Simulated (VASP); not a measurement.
Runs of VASP 6.6.1 on Hf. The structure is that of space group Fm-3m (No. 225), or close to it. The cells are those of the table. 

```csv
cell,gap on the mesh (eV),pressure (GPa)
"a = 3.093 Å, angles 62.0°, 1 atom",none,-5.5
"a = 3.187 Å, angles 58.0°, 1 atom",none,-5.5
"a = 3.187, b = 3.187, c = 3.234 Å, angles 59.5, 59.5, 61.0°, 1 atom",none,-10.9
"a = 3.155 Å, angles 59.3°, 1 atom",none,(a)
```

Alike in all rows: task electric field gradients; level LDA; potentials or basis VASP PAW LDA potentials, release 64 (Hf_pv); no spin polarisation; k mesh 13 × 13 × 13; cutoff (eV) 400; smearing fermi-dirac 0.03 eV.

Task: Estimate the missing entries.

Result: (a) -5.6.

Caveats: the cell stands under tension; spin-orbit coupling is left out, which moves the levels of the heavy elements.

A k mesh can miss the band edges, and the runs leave out spin-orbit coupling on Hf.

A gap of «none» marks levels without a gap at the run's occupations.

Timing: 4 timed runs behind this needed 12 to 27 s of wall time each, on one MPI rank of Intel Xeon (Emerald Rapids) or Intel Xeon 8481C. Launch command: `mpirun -np 1 vasp_std > vasp.out`. The hosts were shared with other jobs.
